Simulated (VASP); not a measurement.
# AlN in VASP: a series of runs

Runs on AlN. Level: PBE. Tasks: single point.

Everything below comes from runs of VASP 6.6.1. Logs are shortened: lines on timing, memory, paths and dates and some standing lists are left out, and cuts for length are marked.

### Step 1. The cell of the first run

The cell holds a slab with vacuum, 2 atoms: a = 3.032 Å, b = 3.032 Å, c = 28.000 Å, α = 90.00°, β = 90.00°, γ = 120.00°.

### Step 2. Single point, PBE

File INCAR:

```
PREC     = Accurate       # precision mode
ENCUT    = 520            # plane-wave cutoff, eV
EDIFF    = 1E-6           # SCF threshold, eV
ISMEAR   = 0              # smearing method
SIGMA    = 0.02           # smearing width, eV
LREAL    = F              # projectors in reciprocal space
LASPH    = T              # aspherical terms in the spheres
NELM     = 120            # most SCF steps
ALGO     = Normal         # electronic algorithm
ISIF     = 2              # what is computed and relaxed
LWAVE    = F              # write WAVECAR
LCHARG   = F              # write CHGCAR
LDIPOL   = T            
IDIPOL   = 3            
DIPOL    = 0.5 0.5 0.500
GGA      = PE             # functional
NBANDS   = 11             # bands
GGA_COMPAT= F            
NELMDL   = -8
```

File KPOINTS:

```
Automatic mesh
0
Gamma
  9 9 1
```

File POSCAR:

```
AlN
1.0
    3.0320000000      0.0000000000      0.0000000000
   -1.5160000000      2.6257890243      0.0000000000
    0.0000000000      0.0000000000     28.0000000000
Al N
1 1
Direct
    0.3333333333      0.6666666667      0.5076607143
    0.6666666667      0.3333333333      0.4923392857
```

Potentials or basis: VASP PAW PBE potentials, release 64 (Al, N).

On the command line:

```
$ cat potpaw_PBE.64/Al/POTCAR potpaw_PBE.64/N/POTCAR > POTCAR
$ mpirun -np 1 vasp_std > vasp.out
```

OUTCAR:

```text
PREC = Accurate
   ENCUT = 520
   EDIFF = 1E-6
   ISMEAR = 0
   LREAL = F
   LASPH = T
   NELM = 120
   ISIF = 2
   GGA = PE
   NELMDL = -8

 ion  position               nearest neighbor table
   1  0.333  0.667  0.508-   2 1.80   2 1.80   2 1.80
   2  0.667  0.333  0.492-   1 1.80   1 1.80   1 1.80

  LATTYP: Found a hexagonal cell.
 ALAT       =     3.0320000000
 C/A-ratio  =     9.2348284960

  Lattice vectors:

 A1 = (   3.0320000000,   0.0000000000,   0.0000000000)
 A2 = (  -1.5160000000,   2.6257890243,   0.0000000000)
 A3 = (   0.0000000000,   0.0000000000,  28.0000000000)

Analysis of symmetry for initial positions (statically):
=====================================================================
 Subroutine PRICEL returns:
 Original cell was already a primitive cell.

 Routine SETGRP: Setting up the symmetry group for a
 hexagonal supercell.

 Subroutine GETGRP returns: Found  6 space group operations
 (whereof  6 operations were pure point group operations)
 out of a pool of 24 trial point group operations.

The static configuration has the point symmetry C_3v.

Analysis of symmetry for dynamics (positions and initial velocities):
=====================================================================
 Subroutine PRICEL returns:
 Original cell was already a primitive cell.

 Routine SETGRP: Setting up the symmetry group for a
 hexagonal supercell.

 Subroutine GETGRP returns: Found  6 space group operations
 (whereof  6 operations were pure point group operations)
 out of a pool of 24 trial point group operations.

The dynamic configuration has the point symmetry C_3v.

 Subroutine INISYM returns: Found  6 space group operations
 (whereof  6 operations are pure point group operations),
 and found     1 'primitive' translations

----------------------------------------------------------------------------------------

                                     Primitive cell

  volume of cell :     222.9190

  direct lattice vectors                    reciprocal lattice vectors
     3.032000000  0.000000000  0.000000000     0.329815303  0.190418954  0.000000000
    -1.516000000  2.625789024  0.000000000     0.000000000  0.380837908  0.000000000
     0.000000000  0.000000000 28.000000000     0.000000000  0.000000000  0.035714286

  length of vectors
     3.032000000  3.032000000 28.000000000     0.380837908  0.380837908  0.035714286

  position of ions in fractional coordinates (direct lattice)
     0.333333333  0.666666667  0.507660714
     0.666666667  0.333333333  0.492339286

[... 78 lines left out ...]
   ISMEAR =     0;   SIGMA  =   0.02  broadening in eV -4-tet -1-fermi 0-gaus
   EFERMI_NEDOS =   21; number of points for ismear=-14 and -15
   IALGO  =     38    algorithm
   IMIX   =      4    mixing-type and parameters
     AMIX     =   0.40;   BMIX     =  1.00
     AMIX_MAG =   1.60;   BMIX_MAG =  1.00
  volume/ion in A,a.u.               =     111.46       752.17
  Fermi-wavevector in a.u.,A,eV,Ry     =   0.539994  1.020441  3.967374  0.291594
  Thomas-Fermi vector in A             =   1.566926
   LORBIT       =      0    0 simple, 1 ext, 2 COOP (PROOUT), +10 PAW based schemes
   GGA     = PE    functional components
   LHFCALC =     F    Hartree Fock is set to
   AEXX    =    0.0000 exact exchange contribution
   IVDW    =     0    specifies the selected vdW correction
   LEPSILON=     F    determine dielectric tensor
   LRPA    =     F    only Hartree local field effects (RPA)
 non-spin polarized calculation
 Gauss-broadening in eV      SIGMA  =   0.02
  energy-cutoff  :      520.00
  volume of cell :      222.92
 maximum number of plane-waves:      6043
 NGX is ok and might be reduce to    24
   NGX = 11   NGY = 11   NGZ =105

 number of electron       7.9999999 magnetization

 dipolmoment           0.000000      0.000000     -0.128942 electrons x Angstroem

 Free energy of the ion-electron system (eV)
  ---------------------------------------------------
  ext. energy  EPLUGINS =         0.00000000
  ---------------------------------------------------
  free energy    TOTEN  =       -13.28971605 eV

  energy without entropy =      -13.28971605  energy(sigma->0) =      -13.28971605

 E-fermi :  -4.4411     XC(G=0):  -1.5795

 val. band max:       -4.5521464973   @ k =   0.3333   0.3333   0.0000
 cond. band min:      -2.5687818337   @ k =   0.0000   0.0000   0.0000
 fundamental gap:      1.9833646636
 Fermi energy:        -4.4411154373

 k-point     1 :       0.0000    0.0000    0.0000
  band No.  band energies     occupation
      1     -18.2938      2.00000
      2      -7.3070      2.00000
      3      -4.6890      2.00000
      4      -4.6890      2.00000
      5      -2.5688      0.00000
      6      -0.3595      0.00000
      7       0.1342      0.00000
      8       1.0574      0.00000
      9       2.0307      0.00000
     10       2.5087      0.00000
     11       2.8144      0.00000
[... 141 lines left out ...]
 k-point    12 :       0.3333    0.3333    0.0000
  band No.  band energies     occupation
      1     -16.5257      2.00000
      2      -8.0230      2.00000
      3      -7.9532      2.00000
      4      -4.5521      2.00000
      5       0.3533      0.00000
      6       1.8749      0.00000
      7       4.4439      0.00000
      8       5.9764      0.00000
      9       6.5763      0.00000
     10       6.7373      0.00000
     11       6.9579      0.00000

------------------------ aborting loop because EDIFF is reached ----------------------------------------

 vacuum level on the upper side and lower side of the slab       (xc-potential included)        -1.449         1.428

  FORCE on cell =-STRESS in cart. coord.  units (eV):
  Direction    XX          YY          ZZ          XY          YZ          ZX
  --------------------------------------------------------------------------------------
  -------------------------------------------------------------------------------------
  Total        2.2160504      2.2160504     -0.9704895      0.0000000      0.0000000      0.0000000
  in kB       15.9273367     15.9273367     -6.9751631      0.0000000      0.0000000      0.0000000
  external PRESSURE =       8.2931701 kB  Pullay stress =       0.0000000 kB

 VOLUME and BASIS-vectors are now :
 -----------------------------------------------------------------------------
  energy-cutoff  :      520.00
  volume of cell :      222.92
      direct lattice vectors                 reciprocal lattice vectors
     3.032000000  0.000000000  0.000000000     0.329815303  0.190418954  0.000000000
    -1.516000000  2.625789024  0.000000000     0.000000000  0.380837908  0.000000000
     0.000000000  0.000000000 28.000000000     0.000000000  0.000000000  0.035714286

 POSITION                                       TOTAL-FORCE (eV/Angst)
 -----------------------------------------------------------------------------------
     -0.00000      1.75053     14.21450        -0.000000     -0.000000     -2.250089
      1.51600      0.87526     13.78550         0.000000      0.000000      2.250089
 -----------------------------------------------------------------------------------
    total drift:                               -0.000000      0.000000     -0.000236

  FREE ENERGIE OF THE ION-ELECTRON SYSTEM (eV)
  ---------------------------------------------------
  free  energy   TOTEN  =       -13.2897160513 eV

  energy  without entropy=      -13.2897160513  energy(sigma->0) =      -13.28971605

 vacuum level on the upper side and lower side of the slab        -0.400         2.534
```

stdout:

```text
POSCAR found type information on POSCAR AlN
 POSCAR found :  2 types and       2 ions
 scaLAPACK will be used
 LDA part: xc-table for (Slater+PW92), standard interpolation
 POSCAR, INCAR and KPOINTS ok, starting setup
 FFT: planning ... GRIDC
 FFT: planning ... GRID_SOFT
 FFT: planning ... GRID
 WAVECAR not read
 entering main loop
```

Wall time 38 s (1 thread of Intel Xeon 8481C, shared host); peak memory 0.33 GiB.

What came out:

```
Free energy            : -13.2897 eV
Largest force          : 2.250 eV/Å
Band gap on the k mesh : 1.98 eV (least direct gap 2.12 eV)
```

Forces in eV/Å, atoms in the order of the input:
```
Al   0.000  0.000 -2.250
N    0.000  0.000  2.250
```

Levels at points of the mesh, in eV from the valence-band top:
```tsv
k point	band 2	band 3	band 4	band 5	band 6	band 7
(0.00, 0.00, 0.00)	-2.75	-0.14	-0.14	1.98	4.19	4.69
```

### Step 3. Single point, PBE

This run uses another cell than the first one.

File INCAR:

```
SYSTEM = AlN
ALGO = Normal
DIPOL = 0.5 0.5 0.500
EDIFF = 1E-6
ENCUT = 520
GGA = PE
GGA_COMPAT = .FALSE.
IDIPOL = 3
ISIF = 2
ISMEAR = 0
LASPH = .TRUE.
LCHARG = .FALSE.
LDIPOL = .TRUE.
LREAL = .FALSE.
LWAVE = .FALSE.
NBANDS = 11
NELM = 120
NELMDL = -8
PREC = Accurate
SIGMA = 0.02
```

File KPOINTS:

```
k-points
0
G
  9 9 1
  0 0 0
```

File POSCAR:

```
AlN
1.0
    3.2330000000      0.0000000000      0.0000000000
   -1.6165000000      2.7998601304      0.0000000000
    0.0000000000      0.0000000000     28.0000000000
Al N
1 1
Direct
    0.3333333333      0.6666666667      0.5025535714
    0.6666666667      0.3333333333      0.4974464286
```

Potentials or basis: VASP PAW PBE potentials, release 64 (Al, N).

On the command line:

```
$ cat potpaw_PBE.64/Al/POTCAR potpaw_PBE.64/N/POTCAR > POTCAR
$ mpirun -np 1 vasp_std > vasp.out
```

Run time: 57 s. Hardware: 1 thread of Intel Xeon 8481C, shared host; peak memory 0.34 GiB.

Results (log left out):

| Item | Value |
| --- | --- |
| Free energy | -13.6884 eV |
| Largest force | 0.895 eV/Å |
| Band gap on the k mesh | 2.44 eV (least direct gap 3.22 eV) |

Forces on the atoms (eV/Å):
```
Al   0.000  0.000 -0.895
N    0.000  0.000  0.895
```

Levels at points of the mesh, in eV from the valence-band top:
| k point | band 1 | band 2 | band 3 | band 4 | band 5 | band 6 | band 7 | band 8 |
| --- | --- | --- | --- | --- | --- | --- | --- | --- |
| (0.00, 0.00, 0.00) | -13.41 | -2.11 | -0.77 | -0.77 | 2.44 | 4.67 | 5.09 | 5.57 |

### Step 4. Single point, PBE

This run uses another cell than the first one.

File INCAR:

```
SYSTEM = AlN
PREC = Accurate
ENCUT = 520
EDIFF = 1E-6
ISMEAR = 0
SIGMA = 0.02
LREAL = .False.
LASPH = .True.
NELM = 120
ALGO = Normal
ISIF = 2
LWAVE = .False.
LCHARG = .False.
LDIPOL = .True.
IDIPOL = 3
DIPOL = 0.5 0.5 0.500
GGA = PE
NBANDS = 11
GGA_COMPAT = .False.
NELMDL = -8
```

File KPOINTS:

```
Automatic mesh
0
Gamma
  9 9 1
  0 0 0
```

File POSCAR:

```
AlN
1.0
    3.1320000000      0.0000000000      0.0000000000
   -1.5660000000      2.7123915646      0.0000000000
    0.0000000000      0.0000000000     28.0000000000
Al N
1 1
Direct
    0.3333333333      0.6666666667      0.5076607143
    0.6666666667      0.3333333333      0.4923392857
```

On the command line:

```
$ cat potpaw_PBE.64/Al/POTCAR potpaw_PBE.64/N/POTCAR > POTCAR
$ mpirun -np 1 vasp_std > vasp.out
```

Run time: 48 s. Hardware: 1 thread of Intel Xeon 8481C, shared host; peak memory 0.34 GiB.

It converged, with:

```yaml
Free_energy: -13.3282 eV
Largest_force: 2.527 eV/Å
Band_gap_on_the_k_mesh: 1.98 eV (least direct gap 2.25 eV)
```

Forces in eV/Å, atoms in the order of the input:
```
Al   0.000  0.000 -2.527
N    0.000  0.000  2.527
```

Levels at points of the mesh, in eV from the valence-band top:
| k point | band 2 | band 3 | band 4 | band 5 | band 6 | band 7 |
| --- | --- | --- | --- | --- | --- | --- |
| (0.00, 0.00, 0.00) | -2.55 | -0.27 | -0.27 | 1.98 | 4.24 | 4.72 |

### Step 5. Single point, PBE

This run uses another cell than the first one.

File INCAR:

```
PREC = Accurate
ENCUT = 520
EDIFF = 1E-6
ISMEAR = 0
SIGMA = 0.02
LREAL = F
LASPH = T
NELM = 120
ALGO = Normal
ISIF = 2
LWAVE = F
LCHARG = F
LDIPOL = T
IDIPOL = 3
DIPOL = 0.5 0.5 0.500
GGA = PE
NBANDS = 11
GGA_COMPAT = F
NELMDL = -8
```

File KPOINTS:

```
regular mesh
0
Gamma
  9 9 1
```

File POSCAR:

```
AlN
1.0
    3.2330000000      0.0000000000      0.0000000000
   -1.6165000000      2.7998601304      0.0000000000
    0.0000000000      0.0000000000     28.0000000000
Al N
1 1
Direct
    0.3333333333      0.6666666667      0.5076607143
    0.6666666667      0.3333333333      0.4923392857
```

On the command line:

```
$ cat potpaw_PBE.64/Al/POTCAR potpaw_PBE.64/N/POTCAR > POTCAR
$ mpirun -np 1 vasp_std > vasp.out
```

It took 50 s on 1 thread of Intel Xeon 8481C, shared host; peak memory 0.34 GiB.

The run converged. Its results:

| Quantity | Value |
| --- | --- |
| Free energy | -13.1820 eV |
| Largest force | 2.641 eV/Å |
| Band gap on the k mesh | 1.92 eV (least direct gap 2.30 eV) |

Forces on the atoms (eV/Å):
```
Al   0.000  0.000 -2.641
N    0.000  0.000  2.641
```

Levels at points of the mesh, in eV from the valence-band top:
```csv
k point,band 1,band 2,band 3,band 4,band 5,band 6,band 7,band 8
"(0.00, 0.00, 0.00)",-13.21,-2.37,-0.38,-0.38,1.92,4.24,4.73,5.54
```

### Step 6. Single point, PBE

This run uses another cell than the first one.

File INCAR:

```
SYSTEM = AlN
ALGO = Normal
DIPOL = 0.5 0.5 0.500
EDIFF = 1E-6
ENCUT = 520
GGA = PE
GGA_COMPAT = .False.
IDIPOL = 3
ISIF = 2
ISMEAR = 0
LASPH = .True.
LCHARG = .True.
LDIPOL = .True.
LELF = .True.
LREAL = .False.
LVACPOTAV = .True.
LVHAR = .True.
LWAVE = .False.
NBANDS = 11
NELM = 120
NELMDL = -8
PREC = Accurate
SIGMA = 0.02
```

File KPOINTS:

```
k-points
0
Gamma
  9 9 1
  0 0 0
```

File POSCAR:

```
AlN
1.0
    2.9310000000      0.0000000000      0.0000000000
   -1.4655000000      2.5383204585      0.0000000000
    0.0000000000      0.0000000000     28.0000000000
Al N
1 1
Direct
    0.3333333333      0.6666666667      0.5076607143
    0.6666666667      0.3333333333      0.4923392857
```

Potentials or basis: VASP PAW PBE potentials, release 64 (Al, N).

On the command line:

```
$ cat potpaw_PBE.64/Al/POTCAR potpaw_PBE.64/N/POTCAR > POTCAR
$ mpirun -np 1 vasp_std > vasp.out
```

It took 60 s on 1 thread of Intel Xeon 8481C, shared host; peak memory 0.33 GiB.

It converged, with:

| Property | Result |
| --- | --- |
| Free energy | -13.0088 eV |
| Largest force | 1.746 eV/Å |
| Band gap on the k mesh | 1.91 eV |

Forces on the atoms (eV/Å):
```
Al   0.000  0.000 -1.746
N    0.000  0.000  1.746
```

Levels at points of the mesh, in eV from the valence-band top:
| k point | band 2 | band 3 | band 4 | band 5 | band 6 | band 7 |
| --- | --- | --- | --- | --- | --- | --- |
| (0.00, 0.00, 0.00) | -3.01 | 0.00 | 0.00 | 1.91 | 4.10 | 4.61 |

### Step 7. Overview

```tsv
cell	gap on the mesh (eV)	largest force (eV/Å)
a = 3.032, b = 3.032, c = 28.000 Å, angles 90.0, 90.0, 120.0°, 2 atoms, atomic positions A	1.98	2.25
a = 3.233, b = 3.233, c = 28.000 Å, angles 90.0, 90.0, 120.0°, 2 atoms, atomic positions B	2.44	0.90
a = 3.132, b = 3.132, c = 28.000 Å, angles 90.0, 90.0, 120.0°, 2 atoms, atomic positions A	1.98	2.53
a = 3.233, b = 3.233, c = 28.000 Å, angles 90.0, 90.0, 120.0°, 2 atoms, atomic positions A	1.92	2.64
a = 2.931, b = 2.931, c = 28.000 Å, angles 90.0, 90.0, 120.0°, 2 atoms, atomic positions A	1.91	1.75
```

Alike in all rows: task single point; level PBE; potentials or basis VASP PAW PBE potentials, release 64 (Al, N); no spin polarisation; k mesh 9 × 9 × 1; cutoff (eV) 520; smearing gaussian 0.02 eV.

Absolute energies hang on the potentials; compare differences alone.
